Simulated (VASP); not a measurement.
# Cd4Sb2O (I4/mmm) in VASP: relaxation of cell and atoms with PBE

Aim: the relaxation of cell and atoms of Cd4Sb2O with PBE.

All numbers are computed with VASP 6.6.1; they aren't measurements. Logs are shortened: lines on timing, memory, paths and dates and some standing lists are left out, and cuts for length are marked.

### Step 1. The cell of the first run

The structure is tetragonal, space group I4/mmm (No. 139). The conventional cell has a = 4.627 Å, b = 4.627 Å, c = 16.070 Å, α = 90.00°, β = 90.00°, γ = 90.00°. Within 4.1 Å of Cd (site symmetry -4m2) lie 4 Sb at 2.96 Å and 6 Cd at 3.27 to 4.02 Å. Within 3.3 Å of Cd (site symmetry mmm) lie 2 O at 2.31 Å and 4 Sb at 3.18 Å and 4 Cd at 3.27 Å. Within 4.0 Å of Sb (site symmetry 4mm) lie 8 Cd at 2.96 to 3.18 Å and 4 O at 3.93 Å. Within 3.1 Å of O (site symmetry 4/mmm) lie 4 Cd at 2.31 Å.

### Step 2. Relaxation of cell and atoms, PBE

File INCAR:

```
SYSTEM = Cd4Sb2O
PREC = Accurate ; ENCUT = 600
EDIFF = 1E-6 ; ISMEAR = 0
SIGMA = 0.1 ; LREAL = .False.
LASPH = .True. ; NELM = 80
ALGO = Normal ; ISIF = 3
LWAVE = .False. ; LCHARG = .False.
GGA = PE ; IBRION = 2
NSW = 100 ; EDIFFG = -0.01
KPAR = 4
```

File KPOINTS:

```
Automatic mesh
0
Gamma
  10 10 10
  0 0 0
```

File POSCAR:

```
Cd4Sb2O
1.0
   -2.3133383227      2.3133383227      8.0351756020
    2.3133383227     -2.3133383227      8.0351756020
    2.3133383227      2.3133383227     -8.0351756020
Cd Sb O
4 2 1
Direct
    0.2500000000      0.7500000000      0.5000000000
    0.7500000000      0.2500000000      0.5000000000
    0.5000000000      0.0000000000      0.5000000000
    0.0000000000      0.5000000000      0.5000000000
    0.3644965108      0.3644965108      0.0000000000
    0.6355034892      0.6355034892      0.0000000000
    0.0000000000      0.0000000000      0.0000000000
```

Potentials or basis: VASP PAW PBE potentials, release 64 (Cd, Sb, O).

The run is started by

```bash
$ cat potpaw_PBE.64/Cd/POTCAR potpaw_PBE.64/Sb/POTCAR potpaw_PBE.64/O/POTCAR > POTCAR
$ mpirun -np 4 vasp_std > vasp.out
```

OUTCAR:

```text
SYSTEM = Cd4Sb2O
   PREC = Accurate
   ENCUT = 600
   EDIFF = 1E-6
   ISMEAR = 0
   LREAL = .False.
   LASPH = .True.
   NELM = 80
   ISIF = 3
   GGA = PE
   IBRION = 2
   NSW = 100
   EDIFFG = -0.01

 ion  position               nearest neighbor table
   1  0.250  0.750  0.500-   5 2.96   6 2.96   5 2.96   6 2.96   2 3.27   2 3.27   2 3.27   2 3.27

   2  0.750  0.250  0.500-   5 2.96   6 2.96   5 2.96   6 2.96   1 3.27   1 3.27   1 3.27   1 3.27

   3  0.500  0.000  0.500-   7 2.31   7 2.31   6 3.18   6 3.18   5 3.18   5 3.18   4 3.27   4 3.27
                             4 3.27   4 3.27
   4  0.000  0.500  0.500-   7 2.31   7 2.31   6 3.18   6 3.18   5 3.18   5 3.18   3 3.27   3 3.27
                             3 3.27   3 3.27
   5  0.364  0.364  0.000-   1 2.96   2 2.96   1 2.96   2 2.96   3 3.18   4 3.18   4 3.18   3 3.18

   6  0.636  0.636  0.000-   1 2.96   2 2.96   1 2.96   2 2.96   3 3.18   4 3.18   3 3.18   4 3.18

   7  0.000  0.000  0.000-   3 2.31   4 2.31   4 2.31   3 2.31

  LATTYP: Found a body centered tetragonal cell.
 ALAT       =     4.6266766454
 C/A-ratio  =     3.4734113567

  Lattice vectors:

 A1 = (  -2.3133383227,   2.3133383227,   8.0351756020)
 A2 = (   2.3133383227,  -2.3133383227,   8.0351756020)
 A3 = (   2.3133383227,   2.3133383227,  -8.0351756020)

Analysis of symmetry for initial positions (statically):
=====================================================================
 Subroutine PRICEL returns:
 Original cell was already a primitive cell.

 Routine SETGRP: Setting up the symmetry group for a
 body centered tetragonal supercell.

 Subroutine GETGRP returns: Found 16 space group operations
 (whereof 16 operations were pure point group operations)
 out of a pool of 16 trial point group operations.

The static configuration has the point symmetry D_4h.

Analysis of symmetry for dynamics (positions and initial velocities):
=====================================================================
 Subroutine PRICEL returns:
 Original cell was already a primitive cell.

 Routine SETGRP: Setting up the symmetry group for a
 body centered tetragonal supercell.

 Subroutine GETGRP returns: Found 16 space group operations
 (whereof 16 operations were pure point group operations)
 out of a pool of 16 trial point group operations.

The dynamic configuration has the point symmetry D_4h.

 Subroutine INISYM returns: Found 16 space group operations
 (whereof 16 operations are pure point group operations),
 and found     1 'primitive' translations

----------------------------------------------------------------------------------------

                                     Primitive cell

  volume of cell :     172.0021

  direct lattice vectors                    reciprocal lattice vectors
    -2.313338323  2.313338323  8.035175602     0.000000000  0.216137862  0.062226394
     2.313338323 -2.313338323  8.035175602     0.216137862  0.000000000  0.062226394
     2.313338323  2.313338323 -8.035175602     0.216137862  0.216137862  0.000000000

  length of vectors
     8.675662242  8.675662242  8.675662242     0.224917095  0.224917095  0.305665096

  position of ions in fractional coordinates (direct lattice)
     0.250000000  0.750000000  0.500000000
     0.750000000  0.250000000  0.500000000
     0.500000000  0.000000000  0.500000000
     0.000000000  0.500000000  0.500000000
     0.364496511  0.364496511  0.000000000
     0.635503489  0.635503489  0.000000000
     0.000000000  0.000000000  0.000000000

  ion indices of the primitive-cell ions
   primitive index   ion index
                 1           1
                 2           2
                 3           3
                 4           4
                 5           5
                 6           6
                 7           7

----------------------------------------------------------------------------------------

 KPOINTS: Automatic mesh

Automatic generation of k-mesh.
 Grid dimensions read from file:
 generate k-points for:   10   10   10

 Generating k-lattice:

  Cartesian coordinates                     Fractional coordinates (reciprocal lattice)
     0.000000000  0.021613786  0.006222639     0.100000000 -0.000000000  0.000000000
     0.021613786  0.000000000  0.006222639    -0.000000000  0.100000000  0.000000000
     0.021613786  0.021613786  0.000000000     0.000000000  0.000000000  0.100000000

  Length of vectors
     0.022491709  0.022491709  0.030566510

  Shift w.r.t. Gamma in fractional coordinates (k-lattice)
     0.000000000  0.000000000  0.000000000

 Subroutine IBZKPT returns following result:
 ===========================================

 Found    102 irreducible k-points:

 Following reciprocal coordinates:
            Coordinates               Weight
  0.000000  0.000000  0.000000      1.000000
  0.100000  0.000000  0.000000      8.000000
  0.200000  0.000000  0.000000      8.000000
  0.300000  0.000000  0.000000      8.000000
  0.400000 -0.000000  0.000000      8.000000
  0.500000 -0.000000  0.000000      4.000000
[... 16 lines left out ...]
  0.300000  0.300000  0.000000      8.000000
  0.400000  0.300000  0.000000     16.000000
 [... further k-points ...]
   k-points           NKPTS =    102   k-points in BZ     NKDIM =    102   number of bands    NBANDS=     38
   number of dos      NEDOS =    301   number of ions     NIONS =      7
   total plane-waves  NPLWV = 343000
   dimension x,y,z NGX =    70 NGY =   70 NGZ =   70
   dimension x,y,z NGXF=   140 NGYF=  140 NGZF=  140
   ions per type =               4   2   1
   NGX,Y,Z   is equivalent  to a cutoff of  13.41, 13.41, 13.41 a.u.
   NGXF,Y,Z  is equivalent  to a cutoff of  26.83, 26.83, 26.83 a.u.
 SYSTEM =  Cd4Sb2O
   PREC   = accura    normal or accurate (medium, high low for compatibility)
   ISTART =      0    job   : 0-new  1-cont  2-samecut
   ICHARG =      2    charge: 1-file 2-atom 10-const
   ISPIN  =      1    spin polarized calculation?
   LNONCOLLINEAR =      F non collinear calculations
   LSORBIT =      F    spin-orbit coupling
   LASPH  =      T    aspherical Exc in radial PAW
   ENCUT  =  600.0 eV  44.10 Ry    6.64 a.u.  17.33 17.33 17.33*2*pi/ulx,y,z
   NELM   =     80;   NELMIN=  2; NELMDL= -5     # of ELM steps
   EDIFF  = 0.1E-05   stopping-criterion for ELM
   LREAL  =      F    real-space projection
   EDIFFG = -.1E-01   stopping-criterion for IOM
   NSW    =    100    number of steps for IOM
   IBRION =      2    ionic relax: 0-MD 1-quasi-New 2-CG
   NFREE  =      1    steps in history (QN), initial steepest desc. (CG)
   ISIF   =      3    stress and relaxation
   ISYM   =      2    0-nonsym 1-usesym 2-fastsym
   POTIM  = 0.5000    time-step for ionic-motion
   TEBEG  =    0.0;   TEEND  =   0.0 temperature during run
   PSTRESS=    0.0 pullay stress
   NELECT =      64.0000    total number of electrons
   NUPDOWN=      -1.0000    fix difference up-down
   EMIN   =  10.00;   EMAX   =-10.00  energy-range for DOS
   EFERMI =   0.00;   METHOD = LEGACY
   ISMEAR =     0;   SIGMA  =   0.10  broadening in eV -4-tet -1-fermi 0-gaus
   EFERMI_NEDOS =   21; number of points for ismear=-14 and -15
   IALGO  =     38    algorithm
   IMIX   =      4    mixing-type and parameters
     AMIX     =   0.40;   BMIX     =  1.00
     AMIX_MAG =   1.60;   BMIX_MAG =  1.00
  volume/ion in A,a.u.               =      24.57       165.82
  Fermi-wavevector in a.u.,A,eV,Ry     =   1.177489  2.225132 18.864217  1.386481
  Thomas-Fermi vector in A             =   2.313835
   LORBIT       =      0    0 simple, 1 ext, 2 COOP (PROOUT), +10 PAW based schemes
   GGA     = PE    functional components
   LHFCALC =     F    Hartree Fock is set to
   AEXX    =    0.0000 exact exchange contribution
   IVDW    =     0    specifies the selected vdW correction
   LEPSILON=     F    determine dielectric tensor
   LRPA    =     F    only Hartree local field effects (RPA)
 conjugate gradient relaxation of ions
 non-spin polarized calculation
 Gauss-broadening in eV      SIGMA  =   0.10
  energy-cutoff  :      600.00
  volume of cell :      172.00
 maximum number of plane-waves:      5793
 NGX is ok and might be reduce to    70

--------------------------------------- Ionic step        1  -------------------------------------------

 number of electron      63.9999992 magnetization

 Free energy of the ion-electron system (eV)
  ---------------------------------------------------
  ext. energy  EPLUGINS =         0.00000000
  ---------------------------------------------------
  free energy    TOTEN  =       -17.52318064 eV

  energy without entropy =      -17.51626642  energy(sigma->0) =      -17.51972353

------------------------ aborting loop because EDIFF is reached ----------------------------------------

  FORCE on cell =-STRESS in cart. coord.  units (eV):
  Direction    XX          YY          ZZ          XY          YZ          ZX
  --------------------------------------------------------------------------------------
  -------------------------------------------------------------------------------------
  Total        0.1450311      0.1450311     -0.1700417      0.0000000      0.0000000     -0.0000000
  in kB        1.3509460      1.3509460     -1.5839172      0.0000000      0.0000000     -0.0000000
  external PRESSURE =       0.3726583 kB  Pullay stress =       0.0000000 kB
[... 149 lines left out ...]
  energy  without entropy=      -17.5170670143  energy(sigma->0) =      -17.52043917

--------------------------------------- Ionic step        5  -------------------------------------------

 number of electron      63.9999990 magnetization

 Free energy of the ion-electron system (eV)
  ---------------------------------------------------
  ext. energy  EPLUGINS =         0.00000000
  ---------------------------------------------------
  free energy    TOTEN  =       -17.52391252 eV

  energy without entropy =      -17.51724698  energy(sigma->0) =      -17.52057975

 E-fermi :   3.3022     XC(G=0):  -9.7851

 val. band max:        3.2644242735   @ k =  -0.3000   0.5000   0.2000
 cond. band min:       3.3150866035   @ k =  -0.2000   0.5000   0.1000
 fundamental gap:      0.0506623300
 Fermi energy:         3.3022053859

 k-point     1 :       0.0000    0.0000    0.0000
  band No.  band energies     occupation
      1     -14.0639      2.00000
      2      -7.0491      2.00000
      3      -6.5729      2.00000
      4      -5.8531      2.00000
      5      -5.6683      2.00000
      6      -5.6007      2.00000
[... 973 lines left out ...]
     37       6.9958      0.00000
     38       7.7860      0.00000

 [... further k-points ...]
[... 5 lines left out ...]
  --------------------------------------------------------------------------------------
  -------------------------------------------------------------------------------------
  Total        0.0319622      0.0319622      0.0216485      0.0000000     -0.0000000      0.0000000
  in kB        0.2978043      0.2978043      0.2017073      0.0000000     -0.0000000      0.0000000
  external PRESSURE =       0.2657720 kB  Pullay stress =       0.0000000 kB
[... 22 lines left out ...]
  FREE ENERGIE OF THE ION-ELECTRON SYSTEM (eV)
  ---------------------------------------------------
  free  energy   TOTEN  =       -17.5239125202 eV

  energy  without entropy=      -17.5172469812  energy(sigma->0) =      -17.52057975

 reached required accuracy - stopping structural energy minimisation
```

It took 45 min on 4 MPI ranks of Intel Xeon 6975P-C (Granite Rapids), shared host; peak memory 1.3 GiB.

What came out:

| Property | Result |
| --- | --- |
| Free energy | -17.5239 eV |
| Relaxed volume | 24.57 Å³/atom |
| Relaxed cell | a = 8.647 Å, b = 8.647 Å, c = 8.647 Å, α = 148.90°, β = 148.90°, γ = 44.55° |
| Space group after relaxing (to 0.1 Å) | I4/mmm (No. 139) |
| Energy gained by relaxing | 0.1 meV/atom |
| Ionic steps | 5 |
| Pressure after relaxing | 0.0 GPa |
| Largest force after relaxing | 0.007 eV/Å |
| Band gap on the k mesh | zero (bands 32 and 33 overlap by 0.76 eV) |

Forces in eV/Å, atoms in the order of the input:
```
Cd   0.000  0.000  0.000
Cd   0.000  0.000  0.000
Cd   0.000  0.000  0.000
Cd   0.000  0.000  0.000
Sb   0.000  0.000  0.007
Sb   0.000  0.000 -0.007
O    0.000  0.000  0.000
```

Step by step:
| step | energy change (eV) | largest force (eV/Å) | pressure (GPa) | volume (Å³) |
| --- | --- | --- | --- | --- |
| 1 | 0.0000 | 0.0283 | 0.04 | 172.00 |
| 2 | -0.0004 | 0.0180 | -0.02 | 172.14 |
| 3 | -0.0006 | 0.0086 | -0.08 | 172.28 |
| 4 | -0.0006 | 0.0063 | -0.09 | 172.31 |
| 5 | -0.0007 | 0.0074 | 0.03 | 171.96 |

Final structure:
```
Cd Sb O
1.0
    -2.31783    2.31783    8.00191
     2.31783   -2.31783    8.00191
     2.31783    2.31783   -8.00191
Cd Sb O
4 2 1
Direct
  0.25000 0.75000 0.50000
  0.75000 0.25000 0.50000
  0.50000 0.00000 0.50000
  0.00000 0.50000 0.50000
  0.36425 0.36425 0.00000
  0.63575 0.63575 0.00000
  0.00000 0.00000 0.00000
```

Caveat: spin-orbit coupling is left out, which moves the levels of the heavy elements.

The gap in the log of VASP goes by the Fermi energy; the results here count the filled bands.